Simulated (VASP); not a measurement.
# NaZr (Pm-3m) in VASP: a series of runs, part 2 of 2

VASP 6.6.1.

## Step 3: Single point, PBE

This run uses another cell than the first one, of 24.39 Å³/atom.

INCAR

```
ALGO = Normal ; EDIFF = 1E-6
ENCUT = 520 ; GGA = PE
ISIF = 2 ; ISMEAR = 0
LASPH = True ; LCHARG = True
LELF = True ; LREAL = False
LVHAR = True ; LWAVE = False
NBANDS = 16 ; NELM = 80
PREC = Accurate ; SIGMA = 0.1
```

KPOINTS

```
k-points
0
Gamma
  16 16 16
```

POSCAR

```
NaZr
1.0
    3.6536633116      0.0000000000      0.0000000000
    0.0000000000      3.6536633116      0.0000000000
    0.0000000000      0.0000000000      3.6536633116
Na Zr
1 1
Direct
    0.5000000000      0.5000000000      0.5000000000
    0.0000000000      0.0000000000      0.0000000000
```

Potentials or basis: VASP PAW PBE potentials, release 64 (Na_pv, Zr_sv).

On the command line:

```sh
cat potpaw_PBE.64/Na_pv/POTCAR potpaw_PBE.64/Zr_sv/POTCAR > POTCAR
mpirun -np 1 vasp_std > vasp.out
```

OUTCAR:

```text
EDIFF = 1E-6
   ENCUT = 520
   GGA = PE
   ISIF = 2
   ISMEAR = 0
   LASPH = True
   LREAL = False
   NELM = 80
   PREC = Accurate

 ion  position               nearest neighbor table
   1  0.500  0.500  0.500-   2 3.16   2 3.16   2 3.16   2 3.16   2 3.16   2 3.16   2 3.16   2 3.16

   2  0.000  0.000  0.000-   1 3.16   1 3.16   1 3.16   1 3.16   1 3.16   1 3.16   1 3.16   1 3.16

  LATTYP: Found a simple cubic cell.
 ALAT       =     3.6536633116

  Lattice vectors:

 A1 = (   3.6536633116,   0.0000000000,   0.0000000000)
 A2 = (   0.0000000000,   3.6536633116,   0.0000000000)
 A3 = (   0.0000000000,   0.0000000000,   3.6536633116)

Analysis of symmetry for initial positions (statically):
=====================================================================
 Subroutine PRICEL returns:
 Original cell was already a primitive cell.

 Routine SETGRP: Setting up the symmetry group for a
 simple cubic supercell.

 Subroutine GETGRP returns: Found 48 space group operations
 (whereof 48 operations were pure point group operations)
 out of a pool of 48 trial point group operations.

The static configuration has the point symmetry O_h .
[... 161 lines left out ...]

 E-fermi :   4.6968     XC(G=0):  -9.4428

 val. band max:        4.6929739460   @ k =   0.2500   0.2500   0.1250
 cond. band min:       4.6978454197   @ k =   0.3750   0.3125   0.2500
 fundamental gap:      0.0048714737
 Fermi energy:         4.6967874922

 k-point     1 :       0.0000    0.0000    0.0000
  band No.  band energies     occupation
      1     -44.6080      2.00000
      2     -22.5324      2.00000
      3     -22.5324      2.00000
      4     -22.5324      2.00000
      5     -18.4940      2.00000
      6     -18.4940      2.00000
[... 433 lines left out ...]
      3     -22.5389      2.00000
      4     -22.5162      2.00000
      5     -18.5287      2.00000
      6     -18.4994      2.00000
[... 8 lines left out ...]
     15      12.2998      0.00000
     16      13.0414      0.00000

 [... further k-points ...]

------------------------ aborting loop because EDIFF is reached ----------------------------------------

  FORCE on cell =-STRESS in cart. coord.  units (eV):
  Direction    XX          YY          ZZ          XY          YZ          ZX
  --------------------------------------------------------------------------------------
  -------------------------------------------------------------------------------------
  Total        0.0035799      0.0035799      0.0035799     -0.0000000     -0.0000000     -0.0000000
  in kB        0.1175970      0.1175970      0.1175970     -0.0000000     -0.0000000     -0.0000000
  external PRESSURE =       0.1175970 kB  Pullay stress =       0.0000000 kB

 VOLUME and BASIS-vectors are now :
 -----------------------------------------------------------------------------
  energy-cutoff  :      520.00
  volume of cell :       48.77
      direct lattice vectors                 reciprocal lattice vectors
     3.653663312  0.000000000  0.000000000     0.273697907  0.000000000  0.000000000
     0.000000000  3.653663312  0.000000000     0.000000000  0.273697907  0.000000000
     0.000000000  0.000000000  3.653663312     0.000000000  0.000000000  0.273697907

 POSITION                                       TOTAL-FORCE (eV/Angst)
 -----------------------------------------------------------------------------------
      1.82683      1.82683      1.82683         0.000000      0.000000      0.000000
      0.00000      0.00000      0.00000         0.000000      0.000000      0.000000
 -----------------------------------------------------------------------------------
    total drift:                                0.000000      0.000000      0.000000

  FREE ENERGIE OF THE ION-ELECTRON SYSTEM (eV)
  ---------------------------------------------------
  free  energy   TOTEN  =        -7.9577453218 eV

  energy  without entropy=       -7.9469840804  energy(sigma->0) =       -7.95236470
```

OSZICAR:

```text
N       E                     dE             d eps       ncg     rms          rms(c)
DAV:   1     0.169166868598E+03    0.16917E+03   -0.99940E+03  5328   0.126E+03
DAV:   2    -0.831090551321E+00   -0.17000E+03   -0.16535E+03  6040   0.368E+02
DAV:   3    -0.818098000571E+01   -0.73499E+01   -0.72282E+01  7840   0.717E+01
DAV:   4    -0.853931455430E+01   -0.35833E+00   -0.35801E+00  6816   0.119E+01
DAV:   5    -0.854592982547E+01   -0.66153E-02   -0.66148E-02  7544   0.147E+00    0.579E+00
DAV:   6    -0.798961988827E+01    0.55631E+00   -0.14134E+00  6472   0.716E+00    0.169E+00
DAV:   7    -0.795428374129E+01    0.35336E-01   -0.21977E-01  7520   0.247E+00    0.827E-01
DAV:   8    -0.795783786468E+01   -0.35541E-02   -0.17141E-02  6432   0.139E+00    0.988E-02
DAV:   9    -0.795777681821E+01    0.61046E-04   -0.97373E-04  7168   0.307E-01    0.249E-02
DAV:  10    -0.795774867249E+01    0.28146E-04   -0.65568E-05  6344   0.990E-02    0.832E-03
DAV:  11    -0.795774607959E+01    0.25929E-05   -0.37574E-06  7416   0.167E-02    0.375E-03
DAV:  12    -0.795774532179E+01    0.75781E-06   -0.32197E-07  2928   0.592E-03
   1 F= -.79577453E+01 E0= -.79523647E+01  d E =-.107612E-01
```

stdout:

```text
POSCAR found type information on POSCAR NaZr
 POSCAR found :  2 types and       2 ions
 scaLAPACK will be used
 LDA part: xc-table for (Slater+PW92), standard interpolation
 POSCAR, INCAR and KPOINTS ok, starting setup
 FFT: planning ... GRIDC
 FFT: planning ... GRID_SOFT
 FFT: planning ... GRID
 WAVECAR not read
 entering main loop
```

Run time: 74 s. Hardware: 1 thread of Intel Xeon Platinum 8259CL at 2.50GHz (Skylake/Cascade Lake), shared host; peak memory 0.25 GiB.

What came out:

| Quantity | Value |
| --- | --- |
| Free energy | -7.9577 eV |
| Pressure | 0.0 GPa |
| Band gap on the k mesh | zero (an odd number of electrons rules out a gap without spin polarisation) |

Levels at points of the mesh, in eV from the Fermi level:
```tsv
k point	band 8	band 9	band 10	band 11	band 12	band 13
(0.00, 0.00, 0.00)	-4.59	-0.81	-0.81	2.47	2.47	2.47
(0.50, 0.00, 0.00)	-2.41	-0.97	-0.28	1.22	1.22	2.64
(0.50, 0.50, 0.00)	-1.50	-0.78	1.34	1.34	1.39	1.39
(0.50, 0.50, 0.50)	-0.78	-0.78	-0.78	3.51	3.51	3.83
```

## Step 4: Relaxation of cell and atoms, PBE

INCAR

```
PREC = Accurate ; ENCUT = 600
EDIFF = 1E-6 ; ISMEAR = 0
SIGMA = 0.1 ; LREAL = False
LASPH = True ; NELM = 80
ALGO = Fast ; ISIF = 3
LWAVE = False ; LCHARG = False
GGA = PE ; IBRION = 2
NSW = 100 ; EDIFFG = -0.01
```

KPOINTS

```
Automatic mesh
0
Gamma
  16 16 16
```

POSCAR

```
NaZr
1.0
    3.6628966707      0.0000000000      0.0000000000
    0.0000000000      3.6628966707      0.0000000000
    0.0000000000      0.0000000000      3.6628966707
Na Zr
1 1
Direct
    0.5000000000      0.5000000000      0.5000000000
    0.0000000000      0.0000000000      0.0000000000
```

On the command line:

```sh
cat potpaw_PBE.64/Na_pv/POTCAR potpaw_PBE.64/Zr_sv/POTCAR > POTCAR
mpirun -np 1 vasp_std > vasp.out
```

Run time: 5 min. Hardware: 1 thread of Intel Xeon Platinum 8259CL at 2.50GHz (Skylake/Cascade Lake), shared host; peak memory 0.27 GiB.

The run converged. Its results:

```yaml
Free_energy: -7.9576 eV
Relaxed_volume: 24.42 Å³/atom
Relaxed_cell: a = 3.655 Å, b = 3.655 Å, c = 3.655 Å, α = 90.00°, β = 90.00°, γ = 90.00°
Space_group_after_relaxing_to_0.1_Å: Pm-3m (No. 221)
Energy_gained_by_relaxing: 0.2 meV/atom
Ionic_steps: 2
Pressure_after_relaxing: 0.0 GPa
Band_gap_on_the_k_mesh: zero (an odd number of electrons rules out a gap without spin polarisation)
```

Step by step:
| step | energy change (eV) | largest force (eV/Å) | pressure (GPa) | volume (Å³) |
| --- | --- | --- | --- | --- |
| 1 | 0.0000 | 0.0000 | -0.29 | 49.14 |
| 2 | -0.0003 | 0.0000 | -0.02 | 48.83 |

Final structure:
```
CELL_PARAMETERS angstrom
3.65509 0.00000 0.00000
0.00000 3.65509 0.00000
0.00000 0.00000 3.65509
ATOMIC_POSITIONS crystal
Na 0.50000 0.50000 0.50000
Zr 0.00000 0.00000 0.00000
```

Levels at points of the mesh, in eV from the Fermi level:
| k point | band 8 | band 9 | band 10 | band 11 | band 12 | band 13 |
| --- | --- | --- | --- | --- | --- | --- |
| (0.00, 0.00, 0.00) | -4.59 | -0.81 | -0.81 | 2.46 | 2.46 | 2.46 |
| (0.50, 0.00, 0.00) | -2.40 | -0.97 | -0.28 | 1.22 | 1.22 | 2.63 |
| (0.50, 0.50, 0.00) | -1.50 | -0.78 | 1.33 | 1.33 | 1.38 | 1.38 |
| (0.50, 0.50, 0.50) | -0.78 | -0.78 | -0.78 | 3.82 | 3.82 | 3.82 |

## Step 5: Summary

| task | spin | cell | k mesh | cutoff (eV) | gap on the mesh (eV) | pressure (GPa) |
| --- | --- | --- | --- | --- | --- | --- |
| single point | collinear | a = 3.663 Å, 2 atoms | 6 × 6 × 6 | 520 | none | -0.3 |
| single point | off | a = 3.654 Å, 2 atoms | 16 × 16 × 16 | 520 | none | 0.0 |
| relaxation of cell and atoms | off | relaxed from a = 3.663 Å, 2 atoms | 16 × 16 × 16 | 600 | none | 0.0 |

Alike in all rows: level PBE; potentials or basis VASP PAW PBE potentials, release 64 (Na_pv, Zr_sv); smearing gaussian 0.1 eV.

Absolute energies hang on the potentials; compare differences alone.

The gap in the log of VASP goes by the Fermi energy; the results here count the filled bands.